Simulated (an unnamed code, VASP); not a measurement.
**Ge in VASP and in the unnamed code**

Contents of INCAR:

```
ALGO = Normal ; EDIFF = 1E-6
EDIFFG = -0.04 ; ENCUT = 600
GGA = PE ; IBRION = 2
ISIF = 3 ; ISMEAR = 0
LASPH = True ; LCHARG = False
LREAL = False ; LWAVE = False
NELM = 60 ; NSW = 90
PREC = Accurate ; SIGMA = 0.1
```

File KPOINTS:

```
k-points
0
Gamma
  6 6 6
```

The input POSCAR:

```
Ge
1.0
    0.0000000000      3.6457968800      5.6916285000
    1.8240210400      0.0000000000      5.6916285000
    1.8240210400      3.6457968800      0.0000000000
Ge
4
Direct
    0.5632310500      0.5632310500      0.9367689500
    0.3132310500      0.3132310500      0.6867689500
    0.6867689500      0.6867689500      0.3132310500
    0.9367689500      0.9367689500      0.5632310500
```

Input for the unnamed code:

```yaml
crystal:
  lattice:
    - [0.0, 3.64579688, 5.6916285]
    - [1.82402104, 0.0, 5.6916285]
    - [1.82402104, 3.64579688, 0.0]
  atoms:
    - { symbol: Ge, position: [0.56323105, 0.56323105, 0.93676895] }
    - { symbol: Ge, position: [0.31323105, 0.31323105, 0.68676895] }
    - { symbol: Ge, position: [0.68676895, 0.68676895, 0.31323105] }
    - { symbol: Ge, position: [0.93676895, 0.93676895, 0.56323105] }
basis:
  ecutwfc: 420
kpoints:
  mp_grid: { grid: [6, 6, 6] }
hamiltonian:
  xc: pbe
scf:
  occupations: { method: gaussian, width: 0.1 }
  lower_state_search: "off"
output:
  forces: true
  stress: true
  eigenvalues: true
relax:
  adjacent_minimum: "off"
  f_tol: 0.04
  max_steps: 70
  cell: { stress_tol: 0.4 }
```

Alike in both runs: task relaxation of cell and atoms; functional PBE; k mesh 6 × 6 × 6; occupations gaussian, width 0.1 eV; no spin polarisation.

|  | VASP | unnamed code |
| --- | --- | --- |
| version | VASP 6.6.1 | unnamed code |
| potentials or method | VASP PAW PBE potentials, release 64 (Ge_d), cutoff 600 eV | scalar-relativistic, plane waves, PAW |
| valence electrons in the cell | 56 | 56 |

```csv
,VASP,unnamed code,unnamed code less VASP
"gap on the k mesh at the Fermi level, each at its own relaxed structure (eV)",none,none,-
relaxed volume (Å³/atom),22.21,22.17,-0.040
relaxed cell length with the largest relative difference (Å),6.296,6.265,-0.0307
```

A gap of «none» marks a metal or a gap that the smearing closes.

Noted on VASP's run: the volume moved by over 15 %.

Time and hardware:

|  | VASP | unnamed code |
| --- | --- | --- |
| wall time | not given | 39 s |
| run on | 1 core | 1 thread |
| processor | Intel Xeon Platinum 8259CL (Skylake/Cascade Lake) | Arm Neoverse V2 |
| launch command | `mpirun -np 1 vasp_std > vasp.out` | `dft run input.yaml --threads 1 --pin off --max-ram 2560MiB --backend cpu --events-out ev --progress --plain --runs-dir out` |

Each time is that of a single run on a shared host, so it is rough. The unnamed code's time covers its whole relaxation, of 6 steps. The unnamed code was a development build. These times show the scale of the cost.
